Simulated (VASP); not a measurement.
The system is SbS2.

```
Sb S
1.0
     5.02684   -2.54814    0.00000
     5.02684    2.54814    0.00000
     0.00000    0.00000    5.13693
Sb S
2 4
Direct
  0.72313 0.27687 0.75000
  0.27687 0.72313 0.25000
  0.86652 0.41107 0.25000
  0.58893 0.13348 0.25000
  0.41107 0.86652 0.75000
  0.13348 0.58893 0.75000
```

```yaml
Program: VASP 6.6.1
Task: relaxation of cell and atoms
Functional: PBE
Potentials_or_basis: VASP PAW PBE potentials, release 64 (Sb, S)
Cutoff: 600 eV
k_mesh: 8 × 8 × 8
Occupations: gaussian, width 0.1 eV
Spin: no spin polarisation
```

At the start: pressure 0.0 GPa; volume 21.93 Å³/atom.

Q: How do energy, volume and symmetry change on relaxing?

A: Over 31 steps the energy falls by 3.7 meV/atom and the volume is 23.15 Å³/atom (+5.5 %); space group Cmcm (No. 63, to 0.1 Å) before and after.

The path:
| step | energy change (eV) | largest force (eV/Å) | pressure (GPa) | volume (Å³) |
| --- | --- | --- | --- | --- |
| 1 | 0.0000 | 0.0998 | 0.03 | 131.60 |
| 2 | -0.0065 | 0.0899 | 0.04 | 131.68 |
| 3 | -0.0123 | 0.0609 | 0.04 | 131.80 |
| 4 | -0.0127 | 0.0739 | 0.03 | 131.84 |
| 5 | -0.0127 | 0.0725 | 0.03 | 131.84 |
| 6 | -0.0138 | 0.0561 | 0.13 | 131.98 |
| 7 | -0.0152 | 0.0184 | 0.35 | 132.32 |
| 8 | -0.0153 | 0.0340 | 0.45 | 132.47 |
| 9 | -0.0157 | 0.0329 | 0.42 | 132.64 |
| 10 | -0.0165 | 0.0309 | 0.31 | 133.13 |
| 11 | -0.0175 | 0.0353 | 0.11 | 134.13 |
| 12 | -0.0167 | 0.0617 | -0.26 | 136.13 |
| 13 | -0.0176 | 0.0414 | 0.00 | 134.70 |
| 14 | -0.0178 | 0.0399 | 0.00 | 134.75 |
| 15 | -0.0182 | 0.0362 | 0.00 | 134.91 |
| 16 | -0.0187 | 0.0339 | 0.01 | 135.22 |
| 17 | -0.0187 | 0.0351 | 0.01 | 135.35 |
| 18 | -0.0190 | 0.0323 | 0.01 | 135.47 |
| 19 | -0.0198 | 0.0241 | 0.02 | 135.82 |
| 20 | -0.0209 | 0.0065 | 0.06 | 136.53 |
| 21 | -0.0207 | 0.0344 | 0.17 | 137.96 |
| 22 | -0.0212 | 0.0102 | 0.10 | 137.14 |
| 23 | -0.0214 | 0.0420 | -0.12 | 137.92 |
| 24 | -0.0214 | 0.0341 | -0.08 | 137.75 |
| 25 | -0.0218 | 0.0263 | 0.00 | 138.01 |
| 26 | -0.0218 | 0.0236 | 0.02 | 138.09 |
| 27 | -0.0219 | 0.0122 | 0.05 | 138.28 |
| 28 | -0.0220 | 0.0049 | 0.07 | 138.45 |
| 29 | -0.0220 | 0.0215 | 0.13 | 138.80 |
| 30 | -0.0221 | 0.0099 | 0.10 | 138.63 |
| 31 | -0.0221 | 0.0057 | 0.04 | 138.89 |

Final structure:
```
Sb S
1.0
     5.06831   -2.65016    0.00000
     5.06831    2.65016    0.00000
     0.00000    0.00000    5.17017
Sb S
2 4
Direct
  0.70849 0.29151 0.75000
  0.29151 0.70849 0.25000
  0.85027 0.41693 0.25000
  0.58307 0.14973 0.25000
  0.41693 0.85027 0.75000
  0.14973 0.58307 0.75000
```

Run time: the PBE cell relaxation behind this (6 atoms in its input) took 50 min on one MPI rank of Intel Xeon 6975P-C (Granite Rapids). Launch command: `mpirun -np 1 vasp_std > vasp.out`. The host was shared with other jobs.
